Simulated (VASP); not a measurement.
A run of VASP 6.6.1:

File INCAR:

```
PREC     = Accurate       # precision mode
ENCUT    = 520            # plane-wave cutoff, eV
EDIFF    = 1E-6           # SCF threshold, eV
ISMEAR   = 0              # smearing method
SIGMA    = 0.02           # smearing width, eV
LREAL    = F              # projectors in reciprocal space
LASPH    = T              # aspherical terms in the spheres
NELM     = 150            # most SCF steps
ALGO     = Normal         # electronic algorithm
ISIF     = 2              # what is computed and relaxed
LWAVE    = F              # write WAVECAR
LCHARG   = T              # write CHGCAR
ISPIN    = 2              # spin polarisation
MAGMOM   = 2.77 0 0       # initial moments
LORBIT   = 11             # projections on sites
LMAXMIX  = 4              # l up to which the mixer works
LDIPOL   = T            
IDIPOL   = 3            
DIPOL    = 0.5 0.5 0.301
GGA      = PE             # functional
LELF     = T              # ELF
LVHAR    = T            
LVACPOTAV= T            
NBANDS   = 24             # bands
```

The input KPOINTS:

```
regular mesh
0
Gamma
  12 12 1
```

POSCAR

```
MnO2
1.0
    2.8770382846      0.0000000000      0.0000000000
   -1.4385191423      2.4915882422      0.0000000000
    0.0000000000      0.0000000000     28.1568184800
Mn O
1 2
Direct
    0.6666666667      0.3333333333      0.3014276469
    0.0000000000      0.0000000000      0.3353393078
    0.3333333333      0.6666666667      0.2675159860
```

Potentials or basis: VASP PAW PBE potentials, release 64 (Mn_pv, O).

Command:

```sh
$ cat potpaw_PBE.64/Mn_pv/POTCAR potpaw_PBE.64/O/POTCAR > POTCAR
$ mpirun -np 1 vasp_std > vasp.out
```

Hardware: 1 thread of Intel(R) Xeon(R) Platinum 8259CL CPU @ 2.50GHz (Skylake/Cascade Lake) (shared host).

Q: How long does it take, and how much memory?

A: Wall time 6.8 min on 1 thread of Intel(R) Xeon(R) Platinum 8259CL CPU @ 2.50GHz (Skylake/Cascade Lake), on a shared host, peak memory 0.48 GiB. Counts: scf iterations 31, k points 19.
